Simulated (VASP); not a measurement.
# AsH3 in VASP: notebook

AsH3 is run at these levels: PBE+D3(BJ), PBE, LDA; tasks: single point.

Program: VASP 6.6.1. These are calculated values, not measurements. Logs are shortened: lines on timing, memory, paths and dates and some standing lists are left out, and cuts for length are marked.

## 1. The cell of the first run

The cell holds a molecule in a box, 4 atoms: a = 12.557 Å, b = 13.057 Å, c = 13.557 Å, α = 90.00°, β = 90.00°, γ = 90.00°.

## 2. Single point, PBE+D3(BJ)

INCAR reads:

```
  PREC = Accurate
  ENCUT = 400
  EDIFF = 1E-6
  ISMEAR = 0
  SIGMA = 0.005
  LREAL = F
  LASPH = T
  NELM = 120
  ALGO = Normal
  ISIF = 2
  LWAVE = F
  LCHARG = F
  GGA = PE
  IVDW = 12
  NBANDS = 17
  GGA_COMPAT = F
  NELMDL = -8
```

KPOINTS reads:

```
regular mesh
0
Gamma
  1 1 1
```

POSCAR reads:

```
AsH3
1.0
   12.5572003111      0.0000000000      0.0000000000
    0.0000000000     13.0572003111      0.0000000000
    0.0000000000      0.0000000000     13.5572003111
As H
1 3
Direct
    0.5262628398      0.5096004749      0.4578352900
    0.5290580731      0.4128441127      0.5217632250
    0.5511202518      0.5766398968      0.5477205958
    0.4063776953      0.5214261956      0.4756737892
```

Potentials or basis: VASP PAW PBE potentials, release 64 (As_d, H).

Command:

```console
$ cat potpaw_PBE.64/As_d/POTCAR potpaw_PBE.64/H/POTCAR > POTCAR
$ mpirun -np 1 vasp_gam > vasp.out
```

OUTCAR:

```text
PREC = Accurate
   ENCUT = 400
   EDIFF = 1E-6
   ISMEAR = 0
   LREAL = F
   LASPH = T
   NELM = 120
   ISIF = 2
   GGA = PE
   IVDW = 12
   NELMDL = -8
 IVDW          = 12

 ion  position               nearest neighbor table
   1  0.526  0.510  0.458-   2 1.53   4 1.53   3 1.53
   2  0.529  0.413  0.522-   1 1.53
   3  0.551  0.577  0.548-   1 1.53
   4  0.406  0.521  0.476-   1 1.53

  LATTYP: Found a simple orthorhombic cell.
 ALAT       =    12.5572003111
 B/A-ratio  =     1.0398177928
 C/A-ratio  =     1.0796355856

  Lattice vectors:

 A1 = (  12.5572003111,   0.0000000000,   0.0000000000)
 A2 = (   0.0000000000,  13.0572003111,   0.0000000000)
 A3 = (   0.0000000000,   0.0000000000,  13.5572003111)

Analysis of symmetry for initial positions (statically):
=====================================================================
 Subroutine PRICEL returns:
 Original cell was already a primitive cell.

 Routine SETGRP: Setting up the symmetry group for a
 simple orthorhombic supercell.

 Subroutine GETGRP returns: Found  1 space group operations
 (whereof  1 operations were pure point group operations)
 out of a pool of  8 trial point group operations.

The static configuration has the point symmetry C_1 .

Analysis of symmetry for dynamics (positions and initial velocities):
=====================================================================
 Subroutine PRICEL returns:
 Original cell was already a primitive cell.

 Routine SETGRP: Setting up the symmetry group for a
 simple orthorhombic supercell.

 Subroutine GETGRP returns: Found  1 space group operations
 (whereof  1 operations were pure point group operations)
 out of a pool of  8 trial point group operations.

The dynamic configuration has the point symmetry C_1 .

 Subroutine INISYM returns: Found  1 space group operations
 (whereof  1 operations are pure point group operations),
 and found     1 'primitive' translations

----------------------------------------------------------------------------------------

                                     Primitive cell

  volume of cell :    2222.8640

  direct lattice vectors                    reciprocal lattice vectors
    12.557200311  0.000000000  0.000000000     0.079635586  0.000000000  0.000000000
     0.000000000 13.057200311  0.000000000     0.000000000  0.076586096  0.000000000
     0.000000000  0.000000000 13.557200311     0.000000000  0.000000000  0.073761542

  length of vectors
    12.557200311 13.057200311 13.557200311     0.079635586  0.076586096  0.073761542

  position of ions in fractional coordinates (direct lattice)
     0.526262840  0.509600475  0.457835290
     0.529058073  0.412844113  0.521763225
     0.551120252  0.576639897  0.547720596
     0.406377695  0.521426196  0.475673789

  ion indices of the primitive-cell ions
   primitive index   ion index
                 1           1
                 2           2
                 3           3
                 4           4

----------------------------------------------------------------------------------------

 KPOINTS: regular mesh

Automatic generation of k-mesh.
 Grid dimensions read from file:
 generate k-points for:    1    1    1

 Generating k-lattice:

  Cartesian coordinates                     Fractional coordinates (reciprocal lattice)
     0.079635586  0.000000000  0.000000000     1.000000000  0.000000000  0.000000000
     0.000000000  0.076586096  0.000000000     0.000000000  1.000000000  0.000000000
     0.000000000  0.000000000  0.073761542     0.000000000  0.000000000  1.000000000

  Length of vectors
     0.079635586  0.076586096  0.073761542

  Shift w.r.t. Gamma in fractional coordinates (k-lattice)
     0.000000000  0.000000000  0.000000000

 Subroutine IBZKPT returns following result:
 ===========================================

 Found      1 irreducible k-points:

 Following reciprocal coordinates:
            Coordinates               Weight
  0.000000  0.000000  0.000000      1.000000
   k-points           NKPTS =      1   k-points in BZ     NKDIM =      1   number of bands    NBANDS=     17
   number of dos      NEDOS =    301   number of ions     NIONS =      4
   total plane-waves  NPLWV = 680400
   dimension x,y,z NGX =    84 NGY =   90 NGZ =   90
   dimension x,y,z NGXF=   168 NGYF=  180 NGZF=  180
   ions per type =               1   3
   NGX,Y,Z   is equivalent  to a cutoff of  11.12, 11.46, 11.04 a.u.
   NGXF,Y,Z  is equivalent  to a cutoff of  22.24, 22.92, 22.07 a.u.
 SYSTEM =  unknown system
   PREC   = accura    normal or accurate (medium, high low for compatibility)
   ISTART =      0    job   : 0-new  1-cont  2-samecut
   ICHARG =      2    charge: 1-file 2-atom 10-const
   ISPIN  =      1    spin polarized calculation?
   LNONCOLLINEAR =      F non collinear calculations
   LSORBIT =      F    spin-orbit coupling
   LASPH  =      T    aspherical Exc in radial PAW
   ENCUT  =  400.0 eV  29.40 Ry    5.42 a.u.  20.48 21.29 22.11*2*pi/ulx,y,z
   NELM   =    120;   NELMIN=  2; NELMDL= -8     # of ELM steps
   EDIFF  = 0.1E-05   stopping-criterion for ELM
   LREAL  =      F    real-space projection
   EDIFFG = 0.1E-04   stopping-criterion for IOM
   NSW    =      0    number of steps for IOM
   IBRION =     -1    ionic relax: 0-MD 1-quasi-New 2-CG
   NFREE  =      0    steps in history (QN), initial steepest desc. (CG)
   ISIF   =      2    stress and relaxation
   ISYM   =      2    0-nonsym 1-usesym 2-fastsym
   POTIM  = 0.5000    time-step for ionic-motion
   TEBEG  =    0.0;   TEEND  =   0.0 temperature during run
   PSTRESS=    0.0 pullay stress
   NELECT =      18.0000    total number of electrons
   NUPDOWN=      -1.0000    fix difference up-down
   EMIN   =  10.00;   EMAX   =-10.00  energy-range for DOS
   EFERMI =   0.00;   METHOD = LEGACY
   ISMEAR =     0;   SIGMA  =   0.01  broadening in eV -4-tet -1-fermi 0-gaus
   EFERMI_NEDOS =   21; number of points for ismear=-14 and -15
   IALGO  =     38    algorithm
   IMIX   =      4    mixing-type and parameters
     AMIX     =   0.40;   BMIX     =  1.00
     AMIX_MAG =   1.60;   BMIX_MAG =  1.00
  volume/ion in A,a.u.               =     555.72      3750.16
  Fermi-wavevector in a.u.,A,eV,Ry     =   0.328747  0.621241  1.470441  0.108074
  Thomas-Fermi vector in A             =   1.222601
   LORBIT       =      0    0 simple, 1 ext, 2 COOP (PROOUT), +10 PAW based schemes
   GGA     = PE    functional components
   LHFCALC =     F    Hartree Fock is set to
   AEXX    =    0.0000 exact exchange contribution
   IVDW    =    12    specifies the selected vdW correction
   LEPSILON=     F    determine dielectric tensor
   LRPA    =     F    only Hartree local field effects (RPA)
 non-spin polarized calculation
 Gauss-broadening in eV      SIGMA  =   0.01
  energy-cutoff  :      400.00
  volume of cell :     2222.86
 maximum number of plane-waves:     20182
 NGX is ok and might be reduce to    84

 number of electron      17.9999972 magnetization

 Free energy of the ion-electron system (eV)
  ---------------------------------------------------
  ext. energy  EPLUGINS =         0.00000000
  ---------------------------------------------------
  free energy    TOTEN  =       -14.45027034 eV

  energy without entropy =      -14.45027034  energy(sigma->0) =      -14.45027034

 E-fermi :  -6.6821     XC(G=0):  -0.4666

 val. band max:       -6.7712365097   @ k =   0.0000   0.0000   0.0000
 cond. band min:      -0.7992225298   @ k =   0.0000   0.0000   0.0000
 fundamental gap:      5.9720139798
 Fermi energy:        -6.6820695685

 k-point     1 :       0.0000    0.0000    0.0000
  band No.  band energies     occupation
      1     -39.5855      2.00000
      2     -39.5854      2.00000
      3     -39.4992      2.00000
      4     -39.4992      2.00000
      5     -39.4467      2.00000
      6     -15.9959      2.00000
      7      -8.7580      2.00000
      8      -8.7563      2.00000
      9      -6.7712      2.00000
     10      -0.7992      0.00000
     11      -0.3860      0.00000
     12      -0.3728      0.00000
     13       0.3132      0.00000
     14       0.5637      0.00000
     15       0.5800      0.00000
     16       0.6527      0.00000
     17       0.7250      0.00000

------------------------ aborting loop because EDIFF is reached ----------------------------------------

 Edisp (eV)   -0.03927

 E8    (eV) :    -0.0126

  FORCE on cell =-STRESS in cart. coord.  units (eV):
  Direction    XX          YY          ZZ          XY          YZ          ZX
  --------------------------------------------------------------------------------------
  -------------------------------------------------------------------------------------
  Total      -0.22144    -0.21855    -0.22117    -0.00240    -0.00033     0.00085
  in kB      -0.15961    -0.15752    -0.15941    -0.00173    -0.00024     0.00061
  external pressure =       -0.16 kB  Pullay stress =        0.00 kB

 VOLUME and BASIS-vectors are now :
 -----------------------------------------------------------------------------
  energy-cutoff  :      400.00
  volume of cell :     2222.86
      direct lattice vectors                 reciprocal lattice vectors
    12.557200311  0.000000000  0.000000000     0.079635586  0.000000000  0.000000000
     0.000000000 13.057200311  0.000000000     0.000000000  0.076586096  0.000000000
     0.000000000  0.000000000 13.557200311     0.000000000  0.000000000  0.073761542

 POSITION                                       TOTAL-FORCE (eV/Angst)
 -----------------------------------------------------------------------------------
      6.60839      6.65396      6.20696        -0.016050     -0.005911      0.026335
      6.64349      5.39059      7.07365         0.002333      0.011086     -0.009549
      6.92053      7.52930      7.42556        -0.001882     -0.006266     -0.012874
      5.10297      6.80837      6.44880         0.015599      0.001091     -0.003912
 -----------------------------------------------------------------------------------
    total drift:                               -0.002738     -0.003149     -0.002230

  FREE ENERGIE OF THE ION-ELECTRON SYSTEM (eV)
  ---------------------------------------------------
  free  energy   TOTEN  =       -14.4895420647 eV

  energy  without entropy=      -14.4895420647  energy(sigma->0) =      -14.48954206
```

Wall time 94 s (1 thread of AMD EPYC 7R13 (Zen 3), shared host); peak memory 1.1 GiB.

What came out:

- Free energy: -14.4895 eV
- Largest force: 0.031 eV/Å
- Gap between the frontier levels: 5.97 eV
- Dispersion energy per atom: -0.010 eV

Forces on the atoms (eV/Å):
```
As  -0.016 -0.006  0.026
H    0.002  0.011 -0.010
H   -0.002 -0.006 -0.013
H    0.016  0.001 -0.004
```

## 3. Single point, PBE

INCAR reads:

```
SYSTEM = AsH3
  ALGO = Normal
  EDIFF = 1E-6
  ENCUT = 400
  GGA = PE
  GGA_COMPAT = .False.
  ISIF = 2
  ISMEAR = 0
  LASPH = .True.
  LCHARG = .True.
  LELF = .True.
  LREAL = .False.
  LVHAR = .True.
  LWAVE = .False.
  NBANDS = 17
  NELM = 120
  NELMDL = -8
  PREC = Accurate
  SIGMA = 0.005
```

KPOINTS reads:

```
k-points
0
Gamma
  1 1 1
  0 0 0
```

POSCAR reads:

```
AsH3
1.0
   12.5572003111      0.0000000000      0.0000000000
    0.0000000000     13.0572003111      0.0000000000
    0.0000000000      0.0000000000     13.5572003111
As H
1 3
Direct
    0.5262628400      0.5096004700      0.4578352900
    0.5290580700      0.4128441100      0.5217632200
    0.5511202500      0.5766399000      0.5477206000
    0.4063777000      0.5214262000      0.4756737900
```

Potentials or basis: VASP PAW PBE potentials, release 64 (As_d, H).

Command:

```console
$ cat potpaw_PBE.64/As_d/POTCAR potpaw_PBE.64/H/POTCAR > POTCAR
$ mpirun -np 1 vasp_gam > vasp.out
```

Run time: 2.9 min. Hardware: 1 thread of AMD EPYC 7R43 (Zen 3), shared host; peak memory 1 GiB.

It converged, with:

| Property | Result |
| --- | --- |
| Free energy | -14.4503 eV |
| Largest force | 0.031 eV/Å |
| Gap between the frontier levels | 5.97 eV |

Forces in eV/Å, atoms in the order of the input:
```
As  -0.016 -0.006  0.026
H    0.003  0.010 -0.009
H   -0.001 -0.006 -0.013
H    0.015  0.001 -0.004
```

Levels at points of the mesh, in eV from the valence-band top:
```csv
k point,band 5,band 6,band 7,band 8,band 9,band 10,band 11,band 12,band 13,band 14
"(0.00, 0.00, 0.00)",-32.68,-9.22,-1.99,-1.99,0.00,5.97,6.39,6.40,7.08,7.33
```

## 4. Single point, LDA

INCAR reads:

```
ALGO = Normal
EDIFF = 1E-6
ENCUT = 400
GGA_COMPAT = F
ISIF = 2
ISMEAR = 0
LASPH = T
LCHARG = F
LREAL = F
LWAVE = F
NBANDS = 17
NELM = 120
NELMDL = -8
PREC = Accurate
SIGMA = 0.005
```

KPOINTS reads:

```
k-points
0
Gamma
  1 1 1
```

POSCAR is that of step 3.

Potentials or basis: VASP PAW LDA potentials, release 64 (As_d, H).

Command:

```console
$ cat potpaw_LDA.64/As_d/POTCAR potpaw_LDA.64/H/POTCAR > POTCAR
$ mpirun -np 1 vasp_gam > vasp.out
```

It took 88 s on 1 thread of Intel Xeon Platinum 8259CL at 2.50GHz (Skylake/Cascade Lake), shared host; peak memory 0.76 GiB.

Results (log left out):

```
Free energy                     : -14.9120 eV
Largest force                   : 0.087 eV/Å
Gap between the frontier levels : 6.01 eV
```

Forces on the atoms (eV/Å):
```
As  -0.035 -0.010  0.064
H   -0.015  0.079 -0.027
H   -0.035 -0.059 -0.050
H    0.085 -0.011  0.013
```

Levels at points of the mesh, in eV from the valence-band top:
```csv
k point,band 6,band 7,band 8,band 9,band 10,band 11,band 12,band 13
"(0.00, 0.00, 0.00)",-9.28,-1.94,-1.94,0.00,6.01,6.39,6.40,7.16
```

## 5. Overview

| level | potentials or basis | gap on the mesh (eV) | largest force (eV/Å) |
| --- | --- | --- | --- |
| PBE+D3(BJ) | VASP PAW PBE potentials, release 64 (As_d, H) | 5.97 | 0.03 |
| PBE | VASP PAW PBE potentials, release 64 (As_d, H) | 5.97 | 0.03 |
| LDA | VASP PAW LDA potentials, release 64 (As_d, H) | 6.01 | 0.09 |

Alike in all rows: task single point; no spin polarisation; cell as given; k mesh 1 × 1 × 1; cutoff (eV) 400; smearing gaussian 0.005 eV.

Total energies depend on the potentials used, so only differences within one code and one set of settings carry meaning.
